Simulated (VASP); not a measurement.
# NaW (F-43m) in VASP: single point with PBE

Aim: the single point of NaW with PBE.

Everything below comes from runs of VASP 6.6.1. Logs are shortened: lines on timing, memory, paths and dates and some standing lists are left out, and cuts for length are marked.

**1. The cell of the first run**

The structure is cubic, space group F-43m (No. 216). Conventional cell: a = 6.323 Å, b = 6.323 Å, c = 6.323 Å, α = 90.00°, β = 90.00°, γ = 90.00°. Within 3.6 Å of Na (site symmetry -43m) lie 4 W at 2.74 Å. Within 3.6 Å of W (site symmetry -43m) lie 4 Na at 2.74 Å.

**2. Single point, PBE**

File INCAR:

```
SYSTEM = NaW
PREC = Accurate ; ENCUT = 500
EDIFF = 1E-6 ; ISMEAR = 0
SIGMA = 0.1 ; LREAL = .False.
LASPH = .True. ; NELM = 120
ALGO = Normal ; ISIF = 2
LWAVE = .False. ; LCHARG = .False.
GGA = PE ; NBANDS = 18
GGA_COMPAT = .False.
```

File KPOINTS:

```
Automatic mesh
0
Gamma
  16 16 16
  0 0 0
```

File POSCAR:

```
NaW
1.0
    0.0000000000      3.1614475018      3.1614475018
    3.1614475018      0.0000000000      3.1614475018
    3.1614475018      3.1614475018      0.0000000000
Na W
1 1
Direct
    0.0000000000      0.0000000000      0.0000000000
    0.2500000000      0.2500000000      0.2500000000
```

Potentials or basis: VASP PAW PBE potentials, release 64 (Na_pv, W_sv).

On the command line:

```sh
$ cat potpaw_PBE.64/Na_pv/POTCAR potpaw_PBE.64/W_sv/POTCAR > POTCAR
$ mpirun -np 1 vasp_std > vasp.out
```

OUTCAR:

```text
SYSTEM = NaW
   PREC = Accurate
   ENCUT = 500
   EDIFF = 1E-6
   ISMEAR = 0
   LREAL = .False.
   LASPH = .True.
   NELM = 120
   ISIF = 2
   GGA = PE

 ion  position               nearest neighbor table
   1  0.000  0.000  0.000-   2 2.74   2 2.74   2 2.74   2 2.74
   2  0.250  0.250  0.250-   1 2.74   1 2.74   1 2.74   1 2.74

  LATTYP: Found a face centered cubic cell.
 ALAT       =     6.3228950036

  Lattice vectors:

 A1 = (   0.0000000000,   3.1614475018,   3.1614475018)
 A2 = (   3.1614475018,   0.0000000000,   3.1614475018)
 A3 = (   3.1614475018,   3.1614475018,   0.0000000000)

Analysis of symmetry for initial positions (statically):
=====================================================================
 Subroutine PRICEL returns:
 Original cell was already a primitive cell.

 Routine SETGRP: Setting up the symmetry group for a
 face centered cubic supercell.

 Subroutine GETGRP returns: Found 24 space group operations
 (whereof 24 operations were pure point group operations)
 out of a pool of 48 trial point group operations.

The static configuration has the point symmetry T_d .

Analysis of symmetry for dynamics (positions and initial velocities):
=====================================================================
 Subroutine PRICEL returns:
 Original cell was already a primitive cell.

 Routine SETGRP: Setting up the symmetry group for a
 face centered cubic supercell.

 Subroutine GETGRP returns: Found 24 space group operations
 (whereof 24 operations were pure point group operations)
 out of a pool of 48 trial point group operations.

The dynamic configuration has the point symmetry T_d .

 Subroutine INISYM returns: Found 24 space group operations
 (whereof 24 operations are pure point group operations),
 and found     1 'primitive' translations

----------------------------------------------------------------------------------------

                                     Primitive cell

  volume of cell :      63.1958

  direct lattice vectors                    reciprocal lattice vectors
     0.000000000  3.161447502  3.161447502    -0.158155402  0.158155402  0.158155402
     3.161447502  0.000000000  3.161447502     0.158155402 -0.158155402  0.158155402
     3.161447502  3.161447502  0.000000000     0.158155402  0.158155402 -0.158155402

  length of vectors
     4.470961934  4.470961934  4.470961934     0.273933191  0.273933191  0.273933191

  position of ions in fractional coordinates (direct lattice)
     0.000000000  0.000000000  0.000000000
     0.250000000  0.250000000  0.250000000

  ion indices of the primitive-cell ions
   primitive index   ion index
                 1           1
                 2           2

----------------------------------------------------------------------------------------

 KPOINTS: Automatic mesh

Automatic generation of k-mesh.
 Grid dimensions read from file:
 generate k-points for:   16   16   16

 Generating k-lattice:

  Cartesian coordinates                     Fractional coordinates (reciprocal lattice)
    -0.009884713  0.009884713  0.009884713     0.062500000  0.000000000  0.000000000
     0.009884713 -0.009884713  0.009884713     0.000000000  0.062500000  0.000000000
     0.009884713  0.009884713 -0.009884713     0.000000000  0.000000000  0.062500000

  Length of vectors
     0.017120824  0.017120824  0.017120824

  Shift w.r.t. Gamma in fractional coordinates (k-lattice)
     0.000000000  0.000000000  0.000000000

 Subroutine IBZKPT returns following result:
 ===========================================

 Found    145 irreducible k-points:

 Following reciprocal coordinates:
            Coordinates               Weight
  0.000000  0.000000  0.000000      1.000000
  0.062500  0.000000  0.000000      8.000000
  0.125000  0.000000  0.000000      8.000000
  0.187500  0.000000  0.000000      8.000000
  0.250000  0.000000  0.000000      8.000000
  0.312500  0.000000  0.000000      8.000000
[... 16 lines left out ...]
 -0.125000  0.062500  0.000000     24.000000
 -0.062500  0.062500  0.000000     12.000000
 [... further k-points ...]
   k-points           NKPTS =    145   k-points in BZ     NKDIM =    145   number of bands    NBANDS=     18
   number of dos      NEDOS =    301   number of ions     NIONS =      2
   total plane-waves  NPLWV =  46656
   dimension x,y,z NGX =    36 NGY =   36 NGZ =   36
   dimension x,y,z NGXF=    72 NGYF=   72 NGZF=   72
   ions per type =               1   1
   NGX,Y,Z   is equivalent  to a cutoff of  13.39, 13.39, 13.39 a.u.
   NGXF,Y,Z  is equivalent  to a cutoff of  26.77, 26.77, 26.77 a.u.
 SYSTEM =  NaW
   PREC   = accura    normal or accurate (medium, high low for compatibility)
   ISTART =      0    job   : 0-new  1-cont  2-samecut
   ICHARG =      2    charge: 1-file 2-atom 10-const
   ISPIN  =      1    spin polarized calculation?
   LNONCOLLINEAR =      F non collinear calculations
   LSORBIT =      F    spin-orbit coupling
   LASPH  =      T    aspherical Exc in radial PAW
   ENCUT  =  500.0 eV  36.75 Ry    6.06 a.u.   8.15  8.15  8.15*2*pi/ulx,y,z
   NELM   =    120;   NELMIN=  2; NELMDL= -5     # of ELM steps
   EDIFF  = 0.1E-05   stopping-criterion for ELM
   LREAL  =      F    real-space projection
   EDIFFG = 0.1E-04   stopping-criterion for IOM
   NSW    =      0    number of steps for IOM
   IBRION =     -1    ionic relax: 0-MD 1-quasi-New 2-CG
   NFREE  =      0    steps in history (QN), initial steepest desc. (CG)
   ISIF   =      2    stress and relaxation
   ISYM   =      2    0-nonsym 1-usesym 2-fastsym
   POTIM  = 0.5000    time-step for ionic-motion
   TEBEG  =    0.0;   TEEND  =   0.0 temperature during run
   PSTRESS=    0.0 pullay stress
   NELECT =      21.0000    total number of electrons
   NUPDOWN=      -1.0000    fix difference up-down
   EMIN   =  10.00;   EMAX   =-10.00  energy-range for DOS
   EFERMI =   0.00;   METHOD = LEGACY
   ISMEAR =     0;   SIGMA  =   0.10  broadening in eV -4-tet -1-fermi 0-gaus
   EFERMI_NEDOS =   21; number of points for ismear=-14 and -15
   IALGO  =     38    algorithm
   IMIX   =      4    mixing-type and parameters
     AMIX     =   0.40;   BMIX     =  1.00
     AMIX_MAG =   1.60;   BMIX_MAG =  1.00
  volume/ion in A,a.u.               =      31.60       213.23
  Fermi-wavevector in a.u.,A,eV,Ry     =   1.133928  2.142812 17.494257  1.285792
  Thomas-Fermi vector in A             =   2.270631
   LORBIT       =      0    0 simple, 1 ext, 2 COOP (PROOUT), +10 PAW based schemes
   GGA     = PE    functional components
   LHFCALC =     F    Hartree Fock is set to
   AEXX    =    0.0000 exact exchange contribution
   IVDW    =     0    specifies the selected vdW correction
   LEPSILON=     F    determine dielectric tensor
   LRPA    =     F    only Hartree local field effects (RPA)
 non-spin polarized calculation
 Gauss-broadening in eV      SIGMA  =   0.10
  energy-cutoff  :      500.00
  volume of cell :       63.20
 maximum number of plane-waves:      1639
 NGX is ok and might be reduce to    36

 number of electron      21.0000009 magnetization

 Free energy of the ion-electron system (eV)
  ---------------------------------------------------
  ext. energy  EPLUGINS =         0.00000000
  ---------------------------------------------------
  free energy    TOTEN  =        -5.46092972 eV

  energy without entropy =       -5.43180750  energy(sigma->0) =       -5.44636861

 E-fermi :   1.4394     XC(G=0):  -8.4007

 val. band max:        1.4373934306   @ k =  -0.4375   0.2500   0.1250
 cond. band min:       1.4395012842   @ k =  -0.3125   0.2500   0.0625
 fundamental gap:      0.0021078536
 Fermi energy:         1.4394429903

 k-point     1 :       0.0000    0.0000    0.0000
  band No.  band energies     occupation
      1     -72.7110      2.00000
      2     -36.8879      2.00000
      3     -36.8879      2.00000
      4     -36.8879      2.00000
      5     -21.9435      2.00000
      6     -21.9435      2.00000
[... 10 lines left out ...]
     17      11.2806      0.00000
     18      11.5796      0.00000

 k-point     2 :       0.0625    0.0000    0.0000
  band No.  band energies     occupation
      1     -72.7109      2.00000
      2     -36.8881      2.00000
      3     -36.8880      2.00000
      4     -36.8880      2.00000
      5     -21.9437      2.00000
      6     -21.9435      2.00000
[... 10 lines left out ...]
     17      11.4387      0.00000
     18      11.6306      0.00000

 k-point     3 :       0.1250    0.0000    0.0000
  band No.  band energies     occupation
      1     -72.7109      2.00000
      2     -36.8886      2.00000
      3     -36.8881      2.00000
      4     -36.8881      2.00000
      5     -21.9441      2.00000
      6     -21.9433      2.00000
[... 10 lines left out ...]
     17      11.1982      0.00000
     18      12.0760      0.00000

 k-point     4 :       0.1875    0.0000    0.0000
  band No.  band energies     occupation
      1     -72.7109      2.00000
      2     -36.8892      2.00000
      3     -36.8883      2.00000
      4     -36.8883      2.00000
      5     -21.9449      2.00000
      6     -21.9431      2.00000
[... 10 lines left out ...]
     17      10.8706      0.00000
     18      12.2368      0.00000

 k-point     5 :       0.2500    0.0000    0.0000
  band No.  band energies     occupation
      1     -72.7109      2.00000
      2     -36.8900      2.00000
      3     -36.8885      2.00000
      4     -36.8885      2.00000
      5     -21.9457      2.00000
      6     -21.9429      2.00000
[... 10 lines left out ...]
     17      10.5285      0.00000
     18      12.1266      0.00000

 k-point     6 :       0.3125    0.0000    0.0000
  band No.  band energies     occupation
      1     -72.7109      2.00000
      2     -36.8908      2.00000
      3     -36.8887      2.00000
      4     -36.8887      2.00000
      5     -21.9466      2.00000
      6     -21.9427      2.00000
[... 10 lines left out ...]
     17      10.2202      0.00000
     18      12.0018      0.00000

 k-point     7 :       0.3750    0.0000    0.0000
  band No.  band energies     occupation
      1     -72.7109      2.00000
      2     -36.8915      2.00000
      3     -36.8888      2.00000
      4     -36.8888      2.00000
      5     -21.9472      2.00000
      6     -21.9426      2.00000
[... 10 lines left out ...]
     17       9.9798      0.00000
     18      11.9400      0.00000

 k-point     8 :       0.4375    0.0000    0.0000
  band No.  band energies     occupation
      1     -72.7109      2.00000
      2     -36.8920      2.00000
      3     -36.8890      2.00000
      4     -36.8890      2.00000
      5     -21.9477      2.00000
      6     -21.9424      2.00000
[... 10 lines left out ...]
     17       9.8281      0.00000
     18      11.9148      0.00000
[... 229 lines left out ...]
     17       9.8760      0.00000
     18      11.9145      0.00000

 k-point    20 :      -0.3125    0.0625    0.0000
  band No.  band energies     occupation
      1     -72.7109      2.00000
      2     -36.8911      2.00000
      3     -36.8889      2.00000
      4     -36.8887      2.00000
      5     -21.9468      2.00000
      6     -21.9427      2.00000
[... 10 lines left out ...]
     17      10.0983      0.00000
     18      11.8918      0.00000

 k-point    21 :      -0.2500    0.0625    0.0000
  band No.  band energies     occupation
      1     -72.7109      2.00000
      2     -36.8903      2.00000
      3     -36.8887      2.00000
      4     -36.8885      2.00000
      5     -21.9461      2.00000
      6     -21.9429      2.00000
[... 10 lines left out ...]
     17      10.4077      0.00000
     18      11.8834      0.00000

 k-point    22 :      -0.1875    0.0625    0.0000
  band No.  band energies     occupation
      1     -72.7109      2.00000
      2     -36.8895      2.00000
      3     -36.8885      2.00000
      4     -36.8883      2.00000
      5     -21.9453      2.00000
      6     -21.9431      2.00000
[... 10 lines left out ...]
     17      10.7812      0.00000
     18      11.9916      0.00000

 k-point    23 :      -0.1250    0.0625    0.0000
  band No.  band energies     occupation
      1     -72.7109      2.00000
      2     -36.8888      2.00000
      3     -36.8883      2.00000
      4     -36.8881      2.00000
      5     -21.9445      2.00000
      6     -21.9433      2.00000
[... 10 lines left out ...]
     17      11.1611      0.00000
     18      11.9309      0.00000

 k-point    24 :      -0.0625    0.0625    0.0000
  band No.  band energies     occupation
      1     -72.7109      2.00000
      2     -36.8883      2.00000
      3     -36.8881      2.00000
      4     -36.8880      2.00000
      5     -21.9439      2.00000
      6     -21.9434      2.00000
[... 10 lines left out ...]
     17      11.4059      0.00000
     18      11.7970      0.00000

 [... further k-points ...]
[... 5 lines left out ...]
  --------------------------------------------------------------------------------------
  -------------------------------------------------------------------------------------
  Total        0.0176507      0.0176507      0.0176507      0.0000000      0.0000000      0.0000000
  in kB        0.4474915      0.4474915      0.4474915      0.0000000      0.0000000      0.0000000
  external PRESSURE =       0.4474915 kB  Pullay stress =       0.0000000 kB

 VOLUME and BASIS-vectors are now :
 -----------------------------------------------------------------------------
  energy-cutoff  :      500.00
  volume of cell :       63.20
      direct lattice vectors                 reciprocal lattice vectors
     0.000000000  3.161447502  3.161447502    -0.158155402  0.158155402  0.158155402
     3.161447502  0.000000000  3.161447502     0.158155402 -0.158155402  0.158155402
     3.161447502  3.161447502  0.000000000     0.158155402  0.158155402 -0.158155402

 POSITION                                       TOTAL-FORCE (eV/Angst)
 -----------------------------------------------------------------------------------
      0.00000      0.00000      0.00000        -0.000000     -0.000000     -0.000000
      1.58072      1.58072      1.58072         0.000000      0.000000      0.000000
 -----------------------------------------------------------------------------------
    total drift:                               -0.000000     -0.000000     -0.000000

  FREE ENERGIE OF THE ION-ELECTRON SYSTEM (eV)
  ---------------------------------------------------
  free  energy   TOTEN  =        -5.4609297200 eV

  energy  without entropy=       -5.4318074954  energy(sigma->0) =       -5.44636861
```

Wall time 2.6 min (1 thread of Intel Xeon (Emerald Rapids), shared host); peak memory 0.3 GiB.

Results:

* Free energy: -5.4609 eV
* Pressure: 0.0 GPa
* Band gap on the k mesh: zero (an odd number of electrons rules out a gap without spin polarisation)

Levels at points of the mesh, in eV from the Fermi level:
```
           k point  band 9  band 10  band 11  band 12  band 13  band 14
(0.00, 0.00, 0.00)   -0.25    -0.25    -0.25     0.17     0.17     7.24
(0.50, 0.00, 0.00)   -0.26    -0.26     0.07     0.48     0.48     0.55
(0.50, 0.50, 0.00)   -0.82     0.41     0.54     0.54     0.55     0.84
```

Caveat: spin-orbit coupling is left out, which moves the levels of the heavy elements.
